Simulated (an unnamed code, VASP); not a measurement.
# Tl in VASP and in the unnamed code

```xyz
5
Lattice="3.6124 0.0000 0.0000 -1.8062 3.1285 0.0000 0.0000 0.0000 26.1305" Properties=species:S:1:pos:R:3 pbc="T T T"
Tl    0.0000    2.0856    7.5000
Tl    1.8062    1.0428   10.2826
Tl    0.0000    2.0856   13.0653
Tl    1.8062    1.0428   15.8479
Tl    0.0000    2.0856   18.6305
```

Alike in both runs: task single point; functional PBE; k mesh 2 × 2 × 1; occupations gaussian, width 0.1 eV; no spin polarisation.

```csv
,VASP,unnamed code
version,VASP 6.6.1,unnamed code
potentials or method,"VASP PAW PBE potentials, release 64 (Tl_d)","scalar-relativistic, plane waves, PAW"
plane-wave cutoff (eV),520,420
valence electrons in the cell,65,65
```

|  | VASP | unnamed code | unnamed code less VASP |
| --- | --- | --- | --- |
| gap on the k mesh at the Fermi level (eV) | none | none | - |
| rms of the force components (eV/Å) | 0.164 | 0.164 | -0.0001 |

Atom by atom the forces differ by 0.001 eV/Å (rms over components). A gap of «none» marks a metal or a gap that the smearing closes. The functional is the same, so the differences come from potentials, cutoffs and numerics.

The k mesh is coarse, so the values compare programs but aren't converged. Neither program's run includes spin-orbit coupling.

Run times:

- unnamed code: 1.1 s of wall time on 2 threads of an Arm Neoverse V1, started by `dft run input.yaml --threads 2 --pin off --max-ram 5632MiB --backend cpu --events-out ev --progress --plain --runs-dir out`.

Each time is that of a single run on a shared host, so it is rough. A run may also have computed things that aren't shown. The unnamed code was a development build.
